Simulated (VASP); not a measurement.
# GaP (m.eAscan) (Imm2) in VASP: single point with r2SCAN

Aim: the single point of GaP (m.eAscan) with r2SCAN.

Program: VASP 6.6.1. These are calculated values, not measurements. Logs are shortened: lines on timing, memory, paths and dates and some standing lists are left out, and cuts for length are marked.

## Step 1: The cell of the first run

The structure is orthorhombic, space group Imm2 (No. 44). Conventional cell: a = 3.827 Å, b = 4.063 Å, c = 5.746 Å, α = 90.00°, β = 90.00°, γ = 90.00°. Within 3.2 Å of Ga (site symmetry mm2) lie 4 P at 2.41 to 2.47 Å. Within 3.2 Å of P (site symmetry mm2) lie 4 Ga at 2.41 to 2.47 Å.

## Step 2: Single point, r2SCAN

The input, POSCAR:

```
GaP
1.0
    4.0629736595      0.0000000000      0.0000000000
    0.0000000000      5.7459124374      0.0000000000
    0.0000000000      0.0000000000      3.8265958606
Ga P
2 2
Direct
    0.0000000000      0.0028406935      0.0000000000
    0.5000000000      0.5028406935      0.5000000000
    0.5000000000      0.2471593065      0.0000000000
    0.0000000000      0.7471593065      0.5000000000
```

The input, INCAR.step1:

```
  PREC = Accurate
  ENCUT = 550
  ISMEAR = 0
  SIGMA = 0.02
  LREAL = F
  LASPH = T
  NELM = 120
  NBANDS = 26
  GGA = PE
  ALGO = Normal
  EDIFF = 1E-5
  LWAVE = T
  LCHARG = F
  GGA_COMPAT = F
```

The input, INCAR.step2:

```
  PREC = Accurate
  ENCUT = 550
  EDIFF = 1E-6
  ISMEAR = 0
  SIGMA = 0.02
  LREAL = F
  LASPH = T
  NELM = 120
  ALGO = Normal
  ISIF = 2
  LWAVE = F
  LCHARG = T
  METAGGA = R2SCAN
  LMIXTAU = T
  LELF = T
  LVHAR = T
  NBANDS = 26
  ISTART = 1
  GGA_COMPAT = F
```

The input, KPOINTS:

```
Automatic mesh
0
Gamma
  8 6 8
```

Potentials or basis: VASP PAW PBE potentials, release 64 (Ga_d, P).

Started as:

```console
$ cat potpaw_PBE.64/Ga_d/POTCAR potpaw_PBE.64/P/POTCAR > POTCAR
$ cp INCAR.step1 INCAR
$ mpirun -np 1 vasp_std > vasp.out
$ cp INCAR.step2 INCAR
$ mpirun -np 1 vasp_std > vasp.out
```

OUTCAR:

```text
PREC = Accurate
   ENCUT = 550
   EDIFF = 1E-6
   ISMEAR = 0
   LREAL = F
   LASPH = T
   NELM = 120
   ISIF = 2
   METAGGA = R2SCAN
   ISTART = 1

 ion  position               nearest neighbor table
   1  0.000  0.003  0.000-   4 2.41   4 2.41   3 2.47   3 2.47
   2  0.500  0.503  0.500-   3 2.41   3 2.41   4 2.47   4 2.47
   3  0.500  0.247  0.000-   2 2.41   2 2.41   1 2.47   1 2.47
   4  0.000  0.747  0.500-   1 2.41   1 2.41   2 2.47   2 2.47

  LATTYP: Found a simple orthorhombic cell.
 ALAT       =     3.8265958606
 B/A-ratio  =     1.0617723448
 C/A-ratio  =     1.5015728461

  Lattice vectors:

 A1 = (   0.0000000000,   0.0000000000,   3.8265958606)
 A2 = (   4.0629736595,   0.0000000000,   0.0000000000)
 A3 = (   0.0000000000,   5.7459124374,   0.0000000000)

Analysis of symmetry for initial positions (statically):
=====================================================================
 Subroutine PRICEL returns following result:

  LATTYP: Found a body centered orthorhombic cell.
 ALAT       =     3.8265958606
 B/A-ratio  =     1.0617723448
 C/A-ratio  =     1.5015728461

  Lattice vectors:

 A1 = (  -2.0314868297,  -2.8729562187,  -1.9132979303)
 A2 = (   2.0314868297,  -2.8729562187,   1.9132979303)
 A3 = (  -2.0314868297,   2.8729562187,   1.9132979303)

   2 primitive cells build up your supercell.

 Routine SETGRP: Setting up the symmetry group for a
 simple orthorhombic supercell.

 Subroutine GETGRP returns: Found  4 space group operations
 (whereof  4 operations were pure point group operations)
 out of a pool of  8 trial point group operations.

The static configuration has the point symmetry C_2v.

Analysis of symmetry for dynamics (positions and initial velocities):
=====================================================================
 Subroutine PRICEL returns following result:

  LATTYP: Found a body centered orthorhombic cell.
 ALAT       =     3.8265958606
 B/A-ratio  =     1.0617723448
 C/A-ratio  =     1.5015728461

  Lattice vectors:

 A1 = (  -2.0314868297,  -2.8729562187,  -1.9132979303)
 A2 = (   2.0314868297,  -2.8729562187,   1.9132979303)
 A3 = (  -2.0314868297,   2.8729562187,   1.9132979303)

   2 primitive cells build up your supercell.

 Routine SETGRP: Setting up the symmetry group for a
 simple orthorhombic supercell.

 Subroutine GETGRP returns: Found  4 space group operations
 (whereof  4 operations were pure point group operations)
 out of a pool of  8 trial point group operations.

The dynamic configuration has the point symmetry C_2v.

 Subroutine INISYM returns: Found  4 space group operations
 (whereof  4 operations are pure point group operations),
 and found     2 'primitive' translations

----------------------------------------------------------------------------------------

                                     Primitive cell

  volume of cell :      44.6669

  direct lattice vectors                    reciprocal lattice vectors
    -2.031486830 -2.872956219 -1.913297930    -0.246125150 -0.174036763  0.000000000
     2.031486830 -2.872956219  1.913297930     0.000000000 -0.174036763  0.261328877
    -2.031486830  2.872956219  1.913297930    -0.246125150  0.000000000  0.261328877

  length of vectors
     4.005187280  4.005187280  4.005187280     0.301440515  0.313977032  0.358985197

  position of ions in fractional coordinates (direct lattice)
     0.997159307  0.997159307  0.000000000
     0.252840693  0.752840693  0.500000000

  ion indices of the primitive-cell ions
   primitive index   ion index
                 1           1
                 2           3

----------------------------------------------------------------------------------------

 KPOINTS: Automatic mesh

Automatic generation of k-mesh.
 Grid dimensions read from file:
 generate k-points for:    8    6    8

 Generating k-lattice:

  Cartesian coordinates                     Fractional coordinates (reciprocal lattice)
     0.030765644  0.000000000  0.000000000     0.125000000  0.000000000  0.000000000
     0.000000000  0.029006127  0.000000000     0.000000000  0.166666667  0.000000000
     0.000000000  0.000000000  0.032666110     0.000000000  0.000000000  0.125000000

  Length of vectors
     0.030765644  0.029006127  0.032666110

  Shift w.r.t. Gamma in fractional coordinates (k-lattice)
     0.000000000  0.000000000  0.000000000

 Subroutine IBZKPT returns following result:
 ===========================================

 Found    100 irreducible k-points:

 Following reciprocal coordinates:
            Coordinates               Weight
  0.000000  0.000000  0.000000      1.000000
  0.125000  0.000000  0.000000      2.000000
  0.250000  0.000000  0.000000      2.000000
  0.375000  0.000000  0.000000      2.000000
  0.500000  0.000000  0.000000      1.000000
  0.000000  0.166667  0.000000      2.000000
[... 16 lines left out ...]
  0.250000  0.000000  0.125000      4.000000
  0.375000  0.000000  0.125000      4.000000
 [... further k-points ...]
   k-points           NKPTS =    100   k-points in BZ     NKDIM =    100   number of bands    NBANDS=     26
   number of dos      NEDOS =    301   number of ions     NIONS =      4
   total plane-waves  NPLWV =  46080
   dimension x,y,z NGX =    32 NGY =   48 NGZ =   30
   dimension x,y,z NGXF=    64 NGYF=   96 NGZF=   60
   ions per type =               2   2
   NGX,Y,Z   is equivalent  to a cutoff of  13.09, 13.89, 13.03 a.u.
   NGXF,Y,Z  is equivalent  to a cutoff of  26.19, 27.78, 26.07 a.u.
 SYSTEM =  unknown system
   PREC   = accura    normal or accurate (medium, high low for compatibility)
   ISTART =      1    job   : 0-new  1-cont  2-samecut
   ICHARG =      0    charge: 1-file 2-atom 10-const
   ISPIN  =      1    spin polarized calculation?
   LNONCOLLINEAR =      F non collinear calculations
   LSORBIT =      F    spin-orbit coupling
   LASPH  =      T    aspherical Exc in radial PAW
   ENCUT  =  550.0 eV  40.42 Ry    6.36 a.u.   7.77 10.99  7.32*2*pi/ulx,y,z
   NELM   =    120;   NELMIN=  2; NELMDL=  0     # of ELM steps
   EDIFF  = 0.1E-05   stopping-criterion for ELM
   LREAL  =      F    real-space projection
   EDIFFG = 0.1E-04   stopping-criterion for IOM
   NSW    =      0    number of steps for IOM
   IBRION =     -1    ionic relax: 0-MD 1-quasi-New 2-CG
   NFREE  =      0    steps in history (QN), initial steepest desc. (CG)
   ISIF   =      2    stress and relaxation
   ISYM   =      2    0-nonsym 1-usesym 2-fastsym
   POTIM  = 0.5000    time-step for ionic-motion
   TEBEG  =    0.0;   TEEND  =   0.0 temperature during run
   PSTRESS=    0.0 pullay stress
   NELECT =      36.0000    total number of electrons
   NUPDOWN=      -1.0000    fix difference up-down
   EMIN   =  10.00;   EMAX   =-10.00  energy-range for DOS
   EFERMI =   0.00;   METHOD = LEGACY
   ISMEAR =     0;   SIGMA  =   0.02  broadening in eV -4-tet -1-fermi 0-gaus
   EFERMI_NEDOS =   21; number of points for ismear=-14 and -15
   IALGO  =     38    algorithm
   IMIX   =      4    mixing-type and parameters
     AMIX     =   0.40;   BMIX     =  1.00
     AMIX_MAG =   1.60;   BMIX_MAG =  1.00
  volume/ion in A,a.u.               =      22.33       150.71
  Fermi-wavevector in a.u.,A,eV,Ry     =   1.209216  2.285086 19.894476  1.462203
  Thomas-Fermi vector in A             =   2.344800
   LORBIT       =      0    0 simple, 1 ext, 2 COOP (PROOUT), +10 PAW based schemes
   METAGGA = R2SCAN    functional components
   LHFCALC =     F    Hartree Fock is set to
   AEXX    =    0.0000 exact exchange contribution
   IVDW    =     0    specifies the selected vdW correction
   LEPSILON=     F    determine dielectric tensor
   LRPA    =     F    only Hartree local field effects (RPA)
 non-spin polarized calculation
 Gauss-broadening in eV      SIGMA  =   0.02
  energy-cutoff  :      550.00
  volume of cell :       89.33
 maximum number of plane-waves:      2660
 NGX is ok and might be reduce to    32
   NGX = 15   NGY = 21   NGZ = 15

 number of electron      36.0000021 magnetization

 Free energy of the ion-electron system (eV)
  ---------------------------------------------------
  ext. energy  EPLUGINS =         0.00000000
  ---------------------------------------------------
  free energy    TOTEN  =       -42.65171472 eV

  energy without entropy =      -42.65171472  energy(sigma->0) =      -42.65171472

 E-fermi :   3.9202     XC(G=0): -10.0787

 val. band max:        3.7688253000   @ k =   0.0000   0.0000   0.0000
 cond. band min:       4.8951201347   @ k =   0.0000   0.0000   0.0000
 fundamental gap:      1.1262948348
 Fermi energy:         3.9202112922

 k-point     1 :       0.0000    0.0000    0.0000
  band No.  band energies     occupation
      1     -11.4552      2.00000
      2     -11.3676      2.00000
      3     -11.3608      2.00000
      4     -11.3556      2.00000
      5     -11.3167      2.00000
      6     -11.3034      2.00000
[... 18 lines left out ...]
     25      12.5164      0.00000
     26      13.3719      0.00000

 k-point     2 :       0.1250    0.0000    0.0000
  band No.  band energies     occupation
      1     -11.4513      2.00000
      2     -11.3669      2.00000
      3     -11.3598      2.00000
      4     -11.3590      2.00000
      5     -11.3183      2.00000
      6     -11.3084      2.00000
[... 18 lines left out ...]
     25      13.0166      0.00000
     26      13.1416      0.00000

 k-point     3 :       0.2500    0.0000    0.0000
  band No.  band energies     occupation
      1     -11.4415      2.00000
      2     -11.3800      2.00000
      3     -11.3551      2.00000
      4     -11.3540      2.00000
      5     -11.3229      2.00000
      6     -11.3187      2.00000
[... 18 lines left out ...]
     25      11.9960      0.00000
     26      12.0220      0.00000

 k-point     4 :       0.3750    0.0000    0.0000
  band No.  band energies     occupation
      1     -11.4290      2.00000
      2     -11.3985      2.00000
      3     -11.3467      2.00000
      4     -11.3467      2.00000
      5     -11.3298      2.00000
      6     -11.3296      2.00000
[... 18 lines left out ...]
     25      10.8268      0.00000
     26      11.1291      0.00000

 k-point     5 :       0.5000    0.0000    0.0000
  band No.  band energies     occupation
      1     -11.4150      2.00000
      2     -11.4150      2.00000
      3     -11.3385      2.00000
      4     -11.3385      2.00000
      5     -11.3382      2.00000
      6     -11.3382      2.00000
[... 18 lines left out ...]
     25      10.0594      0.00000
     26      10.0594      0.00000

 k-point     6 :       0.0000    0.1667    0.0000
  band No.  band energies     occupation
      1     -11.4504      2.00000
      2     -11.3750      2.00000
      3     -11.3579      2.00000
      4     -11.3523      2.00000
      5     -11.3197      2.00000
      6     -11.3071      2.00000
[... 427 lines left out ...]
 k-point    21 :       0.0000    0.0000    0.1250
  band No.  band energies     occupation
      1     -11.4516      2.00000
      2     -11.3705      2.00000
      3     -11.3621      2.00000
      4     -11.3534      2.00000
      5     -11.3214      2.00000
      6     -11.3052      2.00000
[... 18 lines left out ...]
     25      12.8932      0.00000
     26      13.0519      0.00000

 k-point    22 :       0.1250    0.0000    0.1250
  band No.  band energies     occupation
      1     -11.4483      2.00000
      2     -11.3768      2.00000
      3     -11.3590      2.00000
      4     -11.3510      2.00000
      5     -11.3233      2.00000
      6     -11.3083      2.00000
[... 18 lines left out ...]
     25      12.0708      0.00000
     26      12.2140      0.00000

 k-point    23 :       0.2500    0.0000    0.1250
  band No.  band energies     occupation
      1     -11.4402      2.00000
      2     -11.3913      2.00000
      3     -11.3515      2.00000
      4     -11.3456      2.00000
      5     -11.3287      2.00000
      6     -11.3144      2.00000
[... 18 lines left out ...]
     25      10.6990      0.00000
     26      11.1801      0.00000

 k-point    24 :       0.3750    0.0000    0.1250
  band No.  band energies     occupation
      1     -11.4309      2.00000
      2     -11.4073      2.00000
      3     -11.3444      2.00000
      4     -11.3380      2.00000
      5     -11.3346      2.00000
      6     -11.3214      2.00000
[... 18 lines left out ...]
     25      10.2498      0.00000
     26      11.5418      0.00000

 [... further k-points ...]

------------------------ aborting loop because EDIFF is reached ----------------------------------------

  FORCE on cell =-STRESS in cart. coord.  units (eV):
  Direction    XX          YY          ZZ          XY          YZ          ZX
  --------------------------------------------------------------------------------------
  -------------------------------------------------------------------------------------
  Total       -5.4132350     -4.8215951     -1.2280702      0.0000000      0.0000000      0.0000000
  in kB      -97.0849373    -86.4740322    -22.0251136      0.0000000      0.0000000      0.0000000
  external PRESSURE =     -68.5280277 kB  Pullay stress =       0.0000000 kB

 VOLUME and BASIS-vectors are now :
 -----------------------------------------------------------------------------
  energy-cutoff  :      550.00
  volume of cell :       89.33
      direct lattice vectors                 reciprocal lattice vectors
     4.062973659  0.000000000  0.000000000     0.246125150  0.000000000  0.000000000
     0.000000000  5.745912437  0.000000000     0.000000000  0.174036763  0.000000000
     0.000000000  0.000000000  3.826595861     0.000000000  0.000000000  0.261328877

 POSITION                                       TOTAL-FORCE (eV/Angst)
 -----------------------------------------------------------------------------------
      0.00000      0.01632      0.00000        -0.000000     -0.028506     -0.000000
      2.03149      2.88928      1.91330        -0.000000     -0.028506     -0.000000
      2.03149      1.42016      0.00000         0.000000      0.028506      0.000000
      0.00000      4.29311      1.91330         0.000000      0.028506      0.000000
 -----------------------------------------------------------------------------------
    total drift:                                0.000000      0.030126      0.000011

  FREE ENERGIE OF THE ION-ELECTRON SYSTEM (eV)
  ---------------------------------------------------
  free  energy   TOTEN  =       -42.6517147213 eV

  energy  without entropy=      -42.6517147213  energy(sigma->0) =      -42.65171472
```

Wall time 18 min (1 thread of Intel Xeon 8259CL, shared host); peak memory 0.36 GiB.

Results:

```
Free energy            : -42.6517 eV
Pressure               : -6.9 GPa
Largest force          : 0.029 eV/Å
Band gap on the k mesh : 1.13 eV
```

Forces on the atoms (eV/Å):
```
Ga   0.000 -0.029  0.000
Ga   0.000 -0.029  0.000
P    0.000  0.029  0.000
P    0.000  0.029  0.000
```

Levels at points of the mesh, in eV from the valence-band top:
| k point | band 16 | band 17 | band 18 | band 19 | band 20 | band 21 |
| --- | --- | --- | --- | --- | --- | --- |
| (0.00, 0.00, 0.00) | -0.41 | -0.39 | 0.00 | 1.13 | 1.57 | 2.51 |
| (0.50, 0.00, 0.00) | -3.48 | -1.01 | -1.01 | 3.59 | 3.59 | 5.58 |
| (0.00, 0.50, 0.00) | -1.96 | -1.38 | -1.38 | 2.32 | 2.32 | 3.72 |
| (0.50, 0.50, 0.00) | -1.35 | -0.95 | -0.95 | 1.67 | 1.67 | 4.80 |
| (0.00, 0.00, 0.50) | -3.40 | -1.41 | -1.41 | 2.80 | 2.80 | 5.40 |
| (0.50, 0.00, 0.50) | -2.79 | -2.78 | -2.78 | 1.77 | 1.77 | 1.80 |
| (0.00, 0.50, 0.50) | -1.47 | -1.35 | -1.35 | 1.18 | 1.18 | 4.67 |
| (0.50, 0.50, 0.50) | -3.51 | -3.34 | -3.34 | 4.36 | 4.36 | 4.57 |

Caveat: the PAW data sets were made with another functional, which shifts forces and pressure a little. r2SCAN opens gaps a little over a GGA but as a rule still falls short of measured ones.
